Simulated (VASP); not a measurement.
# GaSb (I-4m2) in VASP: single point with PBEsol

Aim: the single point of GaSb with PBEsol.

Program: VASP 6.6.1. These are calculated values, not measurements. Logs are shortened: lines on timing, memory, paths and dates and some standing lists are left out, and cuts for length are marked.

**1. The cell of the first run**

Symmetry: I-4m2, No. 119, tetragonal system. The conventional cell has a = 4.295 Å, b = 4.295 Å, c = 6.133 Å, α = 90.00°, β = 90.00°, γ = 90.00°. Ga (site symmetry -4m2) has 4 Sb at 2.64 Å within 3.5 Å. Within 3.5 Å of Sb (site symmetry -4m2) lie 4 Ga at 2.64 Å.

**2. Single point, PBEsol (strained cell)**

INCAR reads:

```
PREC = Accurate ; ENCUT = 500
EDIFF = 1E-6 ; ISMEAR = 0
SIGMA = 0.1 ; LREAL = F
LASPH = T ; NELM = 120
ALGO = Normal ; ISIF = 2
LWAVE = F ; LCHARG = T
GGA = PS ; LELF = T
LVHAR = T ; NBANDS = 16
GGA_COMPAT = F
```

KPOINTS reads:

```
Automatic mesh
0
Gamma
  10 10 10
```

POSCAR reads:

```
GaSb
1.0
    0.0000000000      3.0373364174      3.0666708537
    3.0373364174      0.0000000000      3.0666708537
    3.0373364174      3.0373364174      0.0000000000
Ga Sb
1 1
Direct
    0.0000000000      0.0000000000      0.0000000000
    0.2500000000      0.2500000000      0.2500000000
```

Potentials or basis: VASP PAW PBE potentials, release 64 (Ga_d, Sb).

Run with:

```
cat potpaw_PBE.64/Ga_d/POTCAR potpaw_PBE.64/Sb/POTCAR > POTCAR
mpirun -np 1 vasp_std > vasp.out
```

OUTCAR:

```text
PREC = Accurate
   ENCUT = 500
   EDIFF = 1E-6
   ISMEAR = 0
   LREAL = F
   LASPH = T
   NELM = 120
   ISIF = 2
   GGA = PS

 ion  position               nearest neighbor table
   1  0.000  0.000  0.000-   2 2.64   2 2.64   2 2.64   2 2.64
   2  0.250  0.250  0.250-   1 2.64   1 2.64   1 2.64   1 2.64

  LATTYP: Found a body centered tetragonal cell.
 ALAT       =     4.2954423550
 C/A-ratio  =     1.4278719630

  Lattice vectors:

 A1 = (  -3.0373364174,   0.0000000000,   3.0666708537)
 A2 = (   3.0373364174,   0.0000000000,   3.0666708537)
 A3 = (   0.0000000000,   3.0373364174,  -3.0666708537)

Analysis of symmetry for initial positions (statically):
=====================================================================
 Subroutine PRICEL returns:
 Original cell was already a primitive cell.

 Routine SETGRP: Setting up the symmetry group for a
 body centered tetragonal supercell.

 Subroutine GETGRP returns: Found  8 space group operations
 (whereof  8 operations were pure point group operations)
 out of a pool of 16 trial point group operations.

The static configuration has the point symmetry D_2d.

Analysis of symmetry for dynamics (positions and initial velocities):
=====================================================================
 Subroutine PRICEL returns:
 Original cell was already a primitive cell.

 Routine SETGRP: Setting up the symmetry group for a
 body centered tetragonal supercell.

 Subroutine GETGRP returns: Found  8 space group operations
 (whereof  8 operations were pure point group operations)
 out of a pool of 16 trial point group operations.

The dynamic configuration has the point symmetry D_2d.

 Subroutine INISYM returns: Found  8 space group operations
 (whereof  8 operations are pure point group operations),
 and found     1 'primitive' translations

----------------------------------------------------------------------------------------

                                     Primitive cell

  volume of cell :      56.5826

  direct lattice vectors                    reciprocal lattice vectors
     0.000000000  3.037336417  3.066670854    -0.164617919  0.164617919  0.163043256
     3.037336417  0.000000000  3.066670854     0.164617919 -0.164617919  0.163043256
     3.037336417  3.037336417  0.000000000     0.164617919  0.164617919 -0.163043256

  length of vectors
     4.316234776  4.316234776  4.295442355     0.284220375  0.284220375  0.284220375

  position of ions in fractional coordinates (direct lattice)
     0.000000000  0.000000000  0.000000000
     0.250000000  0.250000000  0.250000000

  ion indices of the primitive-cell ions
   primitive index   ion index
                 1           1
                 2           2

----------------------------------------------------------------------------------------

 KPOINTS: Automatic mesh

Automatic generation of k-mesh.
 Grid dimensions read from file:
 generate k-points for:   10   10   10

 Generating k-lattice:

  Cartesian coordinates                     Fractional coordinates (reciprocal lattice)
    -0.016461792  0.016461792  0.016304326     0.100000000  0.000000000  0.000000000
     0.016461792 -0.016461792  0.016304326     0.000000000  0.100000000  0.000000000
     0.016461792  0.016461792 -0.016304326     0.000000000  0.000000000  0.100000000

  Length of vectors
     0.028422038  0.028422038  0.028422038

  Shift w.r.t. Gamma in fractional coordinates (k-lattice)
     0.000000000  0.000000000  0.000000000

 Subroutine IBZKPT returns following result:
 ===========================================

 Found    102 irreducible k-points:

 Following reciprocal coordinates:
            Coordinates               Weight
  0.000000  0.000000  0.000000      1.000000
  0.100000  0.000000  0.000000      8.000000
  0.200000  0.000000  0.000000      8.000000
  0.300000  0.000000  0.000000      8.000000
  0.400000  0.000000  0.000000      8.000000
  0.500000  0.000000  0.000000      4.000000
[... 16 lines left out ...]
  0.300000  0.300000  0.000000      2.000000
  0.400000  0.300000  0.000000      8.000000
 [... further k-points ...]
   k-points           NKPTS =    102   k-points in BZ     NKDIM =    102   number of bands    NBANDS=     16
   number of dos      NEDOS =    301   number of ions     NIONS =      2
   total plane-waves  NPLWV =  32768
   dimension x,y,z NGX =    32 NGY =   32 NGZ =   32
   dimension x,y,z NGXF=    64 NGYF=   64 NGZF=   64
   ions per type =               1   1
   NGX,Y,Z   is equivalent  to a cutoff of  12.33, 12.33, 12.38 a.u.
   NGXF,Y,Z  is equivalent  to a cutoff of  24.65, 24.65, 24.77 a.u.
 SYSTEM =  unknown system
   PREC   = accura    normal or accurate (medium, high low for compatibility)
   ISTART =      0    job   : 0-new  1-cont  2-samecut
   ICHARG =      2    charge: 1-file 2-atom 10-const
   ISPIN  =      1    spin polarized calculation?
   LNONCOLLINEAR =      F non collinear calculations
   LSORBIT =      F    spin-orbit coupling
   LASPH  =      T    aspherical Exc in radial PAW
   ENCUT  =  500.0 eV  36.75 Ry    6.06 a.u.   7.87  7.87  7.83*2*pi/ulx,y,z
   NELM   =    120;   NELMIN=  2; NELMDL= -5     # of ELM steps
   EDIFF  = 0.1E-05   stopping-criterion for ELM
   LREAL  =      F    real-space projection
   EDIFFG = 0.1E-04   stopping-criterion for IOM
   NSW    =      0    number of steps for IOM
   IBRION =     -1    ionic relax: 0-MD 1-quasi-New 2-CG
   NFREE  =      0    steps in history (QN), initial steepest desc. (CG)
   ISIF   =      2    stress and relaxation
   ISYM   =      2    0-nonsym 1-usesym 2-fastsym
   POTIM  = 0.5000    time-step for ionic-motion
   TEBEG  =    0.0;   TEEND  =   0.0 temperature during run
   PSTRESS=    0.0 pullay stress
   NELECT =      18.0000    total number of electrons
   NUPDOWN=      -1.0000    fix difference up-down
   EMIN   =  10.00;   EMAX   =-10.00  energy-range for DOS
   EFERMI =   0.00;   METHOD = LEGACY
   ISMEAR =     0;   SIGMA  =   0.10  broadening in eV -4-tet -1-fermi 0-gaus
   EFERMI_NEDOS =   21; number of points for ismear=-14 and -15
   IALGO  =     38    algorithm
   IMIX   =      4    mixing-type and parameters
     AMIX     =   0.40;   BMIX     =  1.00
     AMIX_MAG =   1.60;   BMIX_MAG =  1.00
  volume/ion in A,a.u.               =      28.29       190.92
  Fermi-wavevector in a.u.,A,eV,Ry     =   1.117561  2.111885 16.992904  1.248943
  Thomas-Fermi vector in A             =   2.254185
   LORBIT       =      0    0 simple, 1 ext, 2 COOP (PROOUT), +10 PAW based schemes
   GGA     = PS    functional components
   LHFCALC =     F    Hartree Fock is set to
   AEXX    =    0.0000 exact exchange contribution
   IVDW    =     0    specifies the selected vdW correction
   LEPSILON=     F    determine dielectric tensor
   LRPA    =     F    only Hartree local field effects (RPA)
 non-spin polarized calculation
 Gauss-broadening in eV      SIGMA  =   0.10
  energy-cutoff  :      500.00
  volume of cell :       56.58
 maximum number of plane-waves:      1454
   NGX = 15   NGY = 15   NGZ = 15

 number of electron      17.9999985 magnetization

 Free energy of the ion-electron system (eV)
  ---------------------------------------------------
  ext. energy  EPLUGINS =         0.00000000
  ---------------------------------------------------
  free energy    TOTEN  =        -8.15203885 eV

  energy without entropy =       -8.15187904  energy(sigma->0) =       -8.15195894

 E-fermi :   4.9245     XC(G=0):  -9.3178

 val. band max:        4.9241294590   @ k =   0.0000   0.0000   0.0000
 cond. band min:       5.2207515266   @ k =   0.5000   0.0000   0.0000
 fundamental gap:      0.2966220676
 Fermi energy:         4.9244788570

 k-point     1 :       0.0000    0.0000    0.0000
  band No.  band energies     occupation
      1     -10.1709      2.00000
      2     -10.1697      2.00000
      3     -10.1697      2.00000
      4     -10.1184      2.00000
      5     -10.1174      2.00000
      6      -6.7351      2.00000
[... 8 lines left out ...]
     15      13.3902      0.00000
     16      13.5554      0.00000

 k-point     2 :       0.1000    0.0000    0.0000
  band No.  band energies     occupation
      1     -10.1731      2.00000
      2     -10.1691      2.00000
      3     -10.1684      2.00000
      4     -10.1186      2.00000
      5     -10.1175      2.00000
      6      -6.6305      2.00000
[... 8 lines left out ...]
     15      12.7248      0.00000
     16      12.8505      0.00000

 k-point     3 :       0.2000    0.0000    0.0000
  band No.  band energies     occupation
      1     -10.1806      2.00000
      2     -10.1661      2.00000
      3     -10.1653      2.00000
      4     -10.1189      2.00000
      5     -10.1177      2.00000
      6      -6.3259      2.00000
[... 8 lines left out ...]
     15      12.3209      0.00000
     16      12.3875      0.00000

 k-point     4 :       0.3000    0.0000    0.0000
  band No.  band energies     occupation
      1     -10.1898      2.00000
      2     -10.1625      2.00000
      3     -10.1618      2.00000
      4     -10.1189      2.00000
      5     -10.1176      2.00000
      6      -5.8584      2.00000
[... 8 lines left out ...]
     15      12.6646      0.00000
     16      12.6678      0.00000
[... 324 lines left out ...]
 k-point    22 :      -0.2000    0.2000    0.0000
  band No.  band energies     occupation
      1     -10.1933      2.00000
      2     -10.1603      2.00000
      3     -10.1594      2.00000
      4     -10.1206      2.00000
      5     -10.1173      2.00000
      6      -5.6887      2.00000
[... 8 lines left out ...]
     15      13.5902      0.00000
     16      14.1897      0.00000

 k-point    23 :       0.3000    0.3000    0.0000
  band No.  band energies     occupation
      1     -10.2031      2.00000
      2     -10.1529      2.00000
      3     -10.1529      2.00000
      4     -10.1249      2.00000
      5     -10.1157      2.00000
      6      -5.5446      2.00000
[... 8 lines left out ...]
     15      14.6998      0.00000
     16      14.7486      0.00000

 k-point    24 :       0.4000    0.3000    0.0000
  band No.  band energies     occupation
      1     -10.2084      2.00000
      2     -10.1503      2.00000
      3     -10.1497      2.00000
      4     -10.1260      2.00000
      5     -10.1155      2.00000
      6      -5.1112      2.00000
[... 8 lines left out ...]
     15      15.2180      0.00000
     16      15.2495      0.00000

 [... further k-points ...]

------------------------ aborting loop because EDIFF is reached ----------------------------------------

  FORCE on cell =-STRESS in cart. coord.  units (eV):
  Direction    XX          YY          ZZ          XY          YZ          ZX
  --------------------------------------------------------------------------------------
  -------------------------------------------------------------------------------------
  Total        0.2387189      0.2387189      0.0866211      0.0000000      0.0000000      0.0000000
  in kB        6.7594973      6.7594973      2.4527400      0.0000000      0.0000000      0.0000000
  external PRESSURE =       5.3239116 kB  Pullay stress =       0.0000000 kB

 VOLUME and BASIS-vectors are now :
 -----------------------------------------------------------------------------
  energy-cutoff  :      500.00
  volume of cell :       56.58
      direct lattice vectors                 reciprocal lattice vectors
     0.000000000  3.037336417  3.066670854    -0.164617919  0.164617919  0.163043256
     3.037336417  0.000000000  3.066670854     0.164617919 -0.164617919  0.163043256
     3.037336417  3.037336417  0.000000000     0.164617919  0.164617919 -0.163043256

 POSITION                                       TOTAL-FORCE (eV/Angst)
 -----------------------------------------------------------------------------------
      0.00000      0.00000      0.00000        -0.000000     -0.000000     -0.000000
      1.51867      1.51867      1.53334         0.000000      0.000000      0.000000
 -----------------------------------------------------------------------------------
    total drift:                                0.000000      0.000000      0.000001

  FREE ENERGIE OF THE ION-ELECTRON SYSTEM (eV)
  ---------------------------------------------------
  free  energy   TOTEN  =        -8.1520388462 eV

  energy  without entropy=       -8.1518790396  energy(sigma->0) =       -8.15195894
```

Wall time 43 s (1 thread of Intel Xeon 8481C, shared host); peak memory 0.24 GiB.

What came out:

```yaml
Free_energy: -8.1520 eV
Pressure: 0.5 GPa
Band_gap_on_the_k_mesh: 0.05 eV
```

Caveat: the cell differs from its parent crystal (strained cell); the smearing spreads over this small gap; semilocal functionals underestimate gaps, and a narrow one can read as zero; the PAW data sets were made with another functional, which shifts forces and pressure a little; spin-orbit coupling is left out, which moves the levels of the heavy elements.

The gap in the log of VASP goes by the Fermi energy; the results here count the filled bands.